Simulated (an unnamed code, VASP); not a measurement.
One calculation of ZrTi3C4, two programs

```
CELL_PARAMETERS angstrom
-0.00002 -0.00103 3.14196
3.13703 -4.43196 0.00144
3.13774 4.43243 -0.00146
ATOMIC_POSITIONS crystal
Zr 0.00001 0.50000 0.50000
Ti 0.00000 0.00000 0.00000
Ti 0.50000 0.00000 0.50000
Ti 0.50001 0.50000 0.00000
C 0.00002 0.75561 0.24439
C 0.99997 0.24439 0.75561
C 0.50000 0.76126 0.76126
C 0.50000 0.23874 0.23874
```

Change from the starting cell: cell x1, atoms moved at random (sigma 0.15 Å) and cell strained at random (1.5 %), then relaxed without symmetry.

Alike in both runs: functional PBE; k mesh 8 × 4 × 4; occupations gaussian, width 0.2 eV; no spin polarisation.

The unnamed code relaxed the structure, and its values are those at the end. VASP's run is a single point on that final structure, the one shown.

```csv
,VASP,unnamed code
version,VASP 6.6.1,unnamed code
potentials or method,"VASP PAW PBE potentials, release 64 (Zr_sv, Ti_sv, C)","scalar-relativistic, plane waves, PAW"
plane-wave cutoff (eV),520,420
valence electrons in the cell,64,64
```

The unnamed code gave:

```
gap on the k mesh at the Fermi level (eV) : none
pressure (GPa)                            : 0.0
```

What did VASP give for the same quantities?

gap on the k mesh at the Fermi level (eV): none; pressure (GPa): 0.3.

A gap of «none» marks a metal or a gap that the smearing closes.

Cost of the runs:

|  | unnamed code | VASP |
| --- | --- | --- |
| wall time | 165 s | not given |
| run on | 1 thread | 1 core |
| processor | Arm Neoverse V1 | Intel Xeon Platinum 8375C (Ice Lake) |
| launch command | `dft run input.yaml --threads 1 --pin off --max-ram 2560MiB --backend cpu --events-out ev --progress --plain --runs-dir out` | `mpirun -np 1 vasp_std > vasp.out` |

Each run was timed once on a shared host, so it is rough. The unnamed code's time covers its whole relaxation, of 6 steps. The unnamed code was a development build. These times show the scale of the cost.
